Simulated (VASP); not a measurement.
# BP (F-43m) in VASP: single point with LDA

Aim: the single point of BP with LDA.

Everything below comes from runs of VASP 6.6.1. Logs are shortened: lines on timing, memory, paths and dates and some standing lists are left out, and cuts for length are marked.

## Step 1: The cell of the first run

It takes space group F-43m (No. 216, cubic). Conventional cell: a = 4.491 Å, b = 4.491 Å, c = 4.491 Å, α = 90.00°, β = 90.00°, γ = 90.00°. Within 2.6 Å of B (site symmetry -43m) lie 4 P at 1.94 Å. Within 2.6 Å of P (site symmetry -43m) lie 4 B at 1.94 Å.

## Step 2: Single point, LDA

File INCAR:

```
SYSTEM = BP
  ALGO = Normal
  EDIFF = 1E-6
  ENCUT = 500
  GGA_COMPAT = .False.
  ISIF = 2
  ISMEAR = 0
  LASPH = .True.
  LCHARG = .True.
  LELF = .True.
  LREAL = .False.
  LVHAR = .True.
  LWAVE = .False.
  NBANDS = 16
  NELM = 120
  PREC = Accurate
  SIGMA = 0.02
```

File KPOINTS:

```
k-points
0
Gamma
  8 6 8
  0 0 0
```

File POSCAR:

```
BP
1.0
    3.1754455139      0.0000000000      0.0000000000
    0.0000000000      4.4907580531      0.0000000000
    0.0000000000      0.0000000000      3.1754455139
B P
2 2
Direct
    0.0000000000      0.0000000000      0.0000060500
    0.5000000000      0.5000000000      0.5000060500
    0.5000000000      0.2500000000      0.0000060500
    0.0000000000      0.7500000000      0.5000060500
```

Potentials or basis: VASP PAW LDA potentials, release 64 (B, P).

Launch:

```bash
cat potpaw_LDA.64/B/POTCAR potpaw_LDA.64/P/POTCAR > POTCAR
mpirun -np 1 vasp_std > vasp.out
```

OUTCAR:

```text
SYSTEM = BP
   EDIFF = 1E-6
   ENCUT = 500
   ISIF = 2
   ISMEAR = 0
   LASPH = .True.
   LREAL = .False.
   NELM = 120
   PREC = Accurate

 ion  position               nearest neighbor table
   1  0.000  0.000  0.000-   3 1.94   4 1.94   4 1.94   3 1.94
   2  0.500  0.500  0.500-   3 1.94   4 1.94   3 1.94   4 1.94
   3  0.500  0.250  0.000-   1 1.94   2 1.94   2 1.94   1 1.94
   4  0.000  0.750  0.500-   1 1.94   2 1.94   1 1.94   2 1.94

  LATTYP: Found a simple tetragonal cell.
 ALAT       =     3.1754455139
 C/A-ratio  =     1.4142135437

  Lattice vectors:

 A1 = (  -3.1754455139,   0.0000000000,   0.0000000000)
 A2 = (   0.0000000000,   0.0000000000,   3.1754455139)
 A3 = (   0.0000000000,   4.4907580531,   0.0000000000)

Analysis of symmetry for initial positions (statically):
=====================================================================
 Subroutine PRICEL returns following result:

  LATTYP: Found a face centered cubic cell.
 ALAT       =     4.4907580827

  Lattice vectors:

 A1 = (  -1.5877227569,   2.2453790265,   1.5877227569)
 A2 = (   0.0000000000,   0.0000000000,   3.1754455139)
 A3 = (   1.5877227569,   2.2453790266,   1.5877227569)

   2 primitive cells build up your supercell.

 Routine SETGRP: Setting up the symmetry group for a
 simple tetragonal supercell.

 Subroutine GETGRP returns: Found  8 space group operations
 (whereof  4 operations were pure point group operations)
 out of a pool of 16 trial point group operations.

The static configuration has the point symmetry     .
 The point group associated with its full space group is D_2d.

Analysis of symmetry for dynamics (positions and initial velocities):
=====================================================================
 Subroutine PRICEL returns following result:

  LATTYP: Found a face centered cubic cell.
 ALAT       =     4.4907580827

  Lattice vectors:

 A1 = (  -1.5877227569,   2.2453790265,   1.5877227569)
 A2 = (   0.0000000000,   0.0000000000,   3.1754455139)
 A3 = (   1.5877227569,   2.2453790266,   1.5877227569)

   2 primitive cells build up your supercell.

 Routine SETGRP: Setting up the symmetry group for a
 simple tetragonal supercell.

 Subroutine GETGRP returns: Found  8 space group operations
 (whereof  4 operations were pure point group operations)
 out of a pool of 16 trial point group operations.

The dynamic configuration has the point symmetry D_2d.
 The point group associated with its full space group is D_2d.

 Subroutine INISYM returns: Found  8 space group operations
 (whereof  4 operations are pure point group operations),
 and found     2 'primitive' translations

----------------------------------------------------------------------------------------

                                     Primitive cell

  volume of cell :      22.6412

  direct lattice vectors                    reciprocal lattice vectors
    -1.587722757  2.245379027  1.587722757    -0.314916441  0.222679554  0.000000000
     0.000000000  0.000000000  3.175445514     0.000000000 -0.222679554  0.314916441
     1.587722757  2.245379027  1.587722757     0.314916441  0.222679554  0.000000000

  length of vectors
     3.175445493  3.175445514  3.175445493     0.385692298  0.385692298  0.385692298

  position of ions in fractional coordinates (direct lattice)
     0.000000000  0.000006050  0.000000000
     0.750000000  0.750006050  0.750000000

  ion indices of the primitive-cell ions
   primitive index   ion index
                 1           1
                 2           3

----------------------------------------------------------------------------------------

 KPOINTS: k-points

Automatic generation of k-mesh.
 Grid dimensions read from file:
 generate k-points for:    8    6    8

 Generating k-lattice:

  Cartesian coordinates                     Fractional coordinates (reciprocal lattice)
     0.039364555  0.000000000  0.000000000     0.125000000  0.000000000  0.000000000
     0.000000000  0.037113259  0.000000000     0.000000000  0.166666667  0.000000000
     0.000000000  0.000000000  0.039364555     0.000000000  0.000000000  0.125000000

  Length of vectors
     0.039364555  0.037113259  0.039364555

  Shift w.r.t. Gamma in fractional coordinates (k-lattice)
     0.000000000  0.000000000  0.000000000

 Subroutine IBZKPT returns following result:
 ===========================================

 Found     60 irreducible k-points:

 Following reciprocal coordinates:
            Coordinates               Weight
  0.000000  0.000000  0.000000      1.000000
  0.125000  0.000000  0.000000      4.000000
  0.250000  0.000000  0.000000      4.000000
  0.375000  0.000000  0.000000      4.000000
  0.500000  0.000000  0.000000      2.000000
  0.000000  0.166667  0.000000      2.000000
[... 16 lines left out ...]
  0.375000  0.000000  0.125000      8.000000
  0.500000  0.000000  0.125000      4.000000
 [... further k-points ...]
   k-points           NKPTS =     60   k-points in BZ     NKDIM =     60   number of bands    NBANDS=     16
   number of dos      NEDOS =    301   number of ions     NIONS =      4
   total plane-waves  NPLWV =  20736
   dimension x,y,z NGX =    24 NGY =   36 NGZ =   24
   dimension x,y,z NGXF=    48 NGYF=   72 NGZF=   48
   ions per type =               2   2
   NGX,Y,Z   is equivalent  to a cutoff of  12.56, 13.33, 12.56 a.u.
   NGXF,Y,Z  is equivalent  to a cutoff of  25.13, 26.65, 25.13 a.u.
 SYSTEM =  BP
   PREC   = accura    normal or accurate (medium, high low for compatibility)
   ISTART =      0    job   : 0-new  1-cont  2-samecut
   ICHARG =      2    charge: 1-file 2-atom 10-const
   ISPIN  =      1    spin polarized calculation?
   LNONCOLLINEAR =      F non collinear calculations
   LSORBIT =      F    spin-orbit coupling
   LASPH  =      T    aspherical Exc in radial PAW
   ENCUT  =  500.0 eV  36.75 Ry    6.06 a.u.   5.79  8.19  5.79*2*pi/ulx,y,z
   NELM   =    120;   NELMIN=  2; NELMDL= -5     # of ELM steps
   EDIFF  = 0.1E-05   stopping-criterion for ELM
   LREAL  =      F    real-space projection
   EDIFFG = 0.1E-04   stopping-criterion for IOM
   NSW    =      0    number of steps for IOM
   IBRION =     -1    ionic relax: 0-MD 1-quasi-New 2-CG
   NFREE  =      0    steps in history (QN), initial steepest desc. (CG)
   ISIF   =      2    stress and relaxation
   ISYM   =      2    0-nonsym 1-usesym 2-fastsym
   POTIM  = 0.5000    time-step for ionic-motion
   TEBEG  =    0.0;   TEEND  =   0.0 temperature during run
   PSTRESS=    0.0 pullay stress
   NELECT =      16.0000    total number of electrons
   NUPDOWN=      -1.0000    fix difference up-down
   EMIN   =  10.00;   EMAX   =-10.00  energy-range for DOS
   EFERMI =   0.00;   METHOD = LEGACY
   ISMEAR =     0;   SIGMA  =   0.02  broadening in eV -4-tet -1-fermi 0-gaus
   EFERMI_NEDOS =   21; number of points for ismear=-14 and -15
   IALGO  =     38    algorithm
   IMIX   =      4    mixing-type and parameters
     AMIX     =   0.40;   BMIX     =  1.00
     AMIX_MAG =   1.60;   BMIX_MAG =  1.00
  volume/ion in A,a.u.               =      11.32        76.40
  Fermi-wavevector in a.u.,A,eV,Ry     =   1.157369  2.187110 18.225043  1.339503
  Thomas-Fermi vector in A             =   2.293981
   LORBIT       =      0    0 simple, 1 ext, 2 COOP (PROOUT), +10 PAW based schemes
   GGA     = CA    functional components
   LHFCALC =     F    Hartree Fock is set to
   AEXX    =    0.0000 exact exchange contribution
   IVDW    =     0    specifies the selected vdW correction
   LEPSILON=     F    determine dielectric tensor
   LRPA    =     F    only Hartree local field effects (RPA)
 non-spin polarized calculation
 Gauss-broadening in eV      SIGMA  =   0.02
  energy-cutoff  :      500.00
  volume of cell :       45.28
 maximum number of plane-waves:      1176
 NGX is ok and might be reduce to    24

 number of electron      15.9999999 magnetization

 Free energy of the ion-electron system (eV)
  ---------------------------------------------------
  ext. energy  EPLUGINS =         0.00000000
  ---------------------------------------------------
  free energy    TOTEN  =       -28.79721782 eV

  energy without entropy =      -28.79721782  energy(sigma->0) =      -28.79721782

 E-fermi :   7.8654     XC(G=0): -11.2179

 val. band max:        7.7849301729   @ k =   0.0000   0.0000   0.0000
 cond. band min:       8.9293378828   @ k =   0.0000   0.1667   0.0000
 fundamental gap:      1.1444077099
 Fermi energy:         7.8654002106

 k-point     1 :       0.0000    0.0000    0.0000
  band No.  band energies     occupation
      1      -7.8848      2.00000
      2      -2.8894      2.00000
      3      -0.8613      2.00000
      4       3.5666      2.00000
      5       3.5666      2.00000
      6       7.7848      2.00000
[... 8 lines left out ...]
     15      19.2650      0.00000
     16      20.0781      0.00000

 k-point     2 :       0.1250    0.0000    0.0000
  band No.  band energies     occupation
      1      -7.6924      2.00000
      2      -2.8216      2.00000
      3      -0.7356      2.00000
      4       2.5706      2.00000
      5       3.7272      2.00000
      6       6.6607      2.00000
[... 8 lines left out ...]
     15      18.9064      0.00000
     16      19.3122      0.00000

 k-point     3 :       0.2500    0.0000    0.0000
  band No.  band energies     occupation
      1      -7.1215      2.00000
      2      -2.8681      2.00000
      3      -0.4202      2.00000
      4       1.3369      2.00000
      5       4.1951      2.00000
      6       4.7228      2.00000
[... 8 lines left out ...]
     15      17.6392      0.00000
     16      17.6501      0.00000
[... 362 lines left out ...]
 k-point    23 :       0.3750    0.0000    0.1250
  band No.  band energies     occupation
      1      -6.0078      2.00000
      2      -3.5114      2.00000
      3       0.1651      2.00000
      4       1.5737      2.00000
      5       2.8376      2.00000
      6       3.8839      2.00000
[... 8 lines left out ...]
     15      15.5985      0.00000
     16      17.6822      0.00000

 k-point    24 :       0.5000    0.0000    0.1250
  band No.  band energies     occupation
      1      -4.7975      2.00000
      2      -4.7975      2.00000
      3       1.2709      2.00000
      4       1.2709      2.00000
      5       2.5342      2.00000
      6       2.5342      2.00000
[... 8 lines left out ...]
     15      16.8699      0.00000
     16      16.8699      0.00000

 [... further k-points ...]

------------------------ aborting loop because EDIFF is reached ----------------------------------------

  FORCE on cell =-STRESS in cart. coord.  units (eV):
  Direction    XX          YY          ZZ          XY          YZ          ZX
  --------------------------------------------------------------------------------------
  -------------------------------------------------------------------------------------
  Total       -0.0336238     -0.0482624     -0.0336238      0.0000000      0.0000000      0.0000000
  in kB       -1.1896752     -1.7076180     -1.1896752      0.0000000      0.0000000      0.0000000
  external PRESSURE =      -1.3623228 kB  Pullay stress =       0.0000000 kB

 VOLUME and BASIS-vectors are now :
 -----------------------------------------------------------------------------
  energy-cutoff  :      500.00
  volume of cell :       45.28
      direct lattice vectors                 reciprocal lattice vectors
     3.175445514  0.000000000  0.000000000     0.314916441  0.000000000  0.000000000
     0.000000000  4.490758053  0.000000000     0.000000000  0.222679554  0.000000000
     0.000000000  0.000000000  3.175445514     0.000000000  0.000000000  0.314916441

 POSITION                                       TOTAL-FORCE (eV/Angst)
 -----------------------------------------------------------------------------------
      0.00000      0.00000      0.00002         0.000000      0.000000      0.000000
      1.58772      2.24538      1.58774        -0.000000      0.000000     -0.000000
      1.58772      1.12269      0.00002         0.000000      0.000000      0.000000
      0.00000      3.36807      1.58774        -0.000000      0.000000     -0.000000
 -----------------------------------------------------------------------------------
    total drift:                               -0.000000     -0.000000     -0.007140

  FREE ENERGIE OF THE ION-ELECTRON SYSTEM (eV)
  ---------------------------------------------------
  free  energy   TOTEN  =       -28.7972178234 eV

  energy  without entropy=      -28.7972178234  energy(sigma->0) =      -28.79721782
```

Wall time 22 s (1 thread of Intel Xeon (Emerald Rapids), shared host); peak memory 0.15 GiB.

What came out:

- Free energy: -28.7972 eV
- Pressure: -0.1 GPa
- Band gap on the k mesh: 1.14 eV

Levels at points of the mesh, in eV from the valence-band top:
```
           k point  band 4  band 5  band 6  band 7  band 8  band 9  band 10  band 11  band 12  band 13
(0.00, 0.00, 0.00)   -4.22   -4.22    0.00    0.00    0.00    1.24     1.53     3.43     3.43     3.43
(0.50, 0.00, 0.00)   -6.51   -5.39   -5.39   -1.97   -1.97    3.84     3.84     6.44     6.44     7.61
(0.00, 0.50, 0.00)   -3.64   -2.81   -2.81   -2.81   -2.81    1.76     1.76     4.89     4.89     7.84
(0.50, 0.50, 0.00)   -9.23   -1.79   -1.79   -1.79   -1.79    3.97     3.97     4.70     4.70     4.70
(0.50, 0.00, 0.50)   -8.65   -4.22   -4.22   -4.22   -4.22    1.24     1.24     1.53     1.53    12.29
(0.50, 0.50, 0.50)   -8.06   -5.87   -5.87   -5.67   -5.67    5.25     5.25     6.74     6.74     7.37
```

A k mesh can miss the band edges.
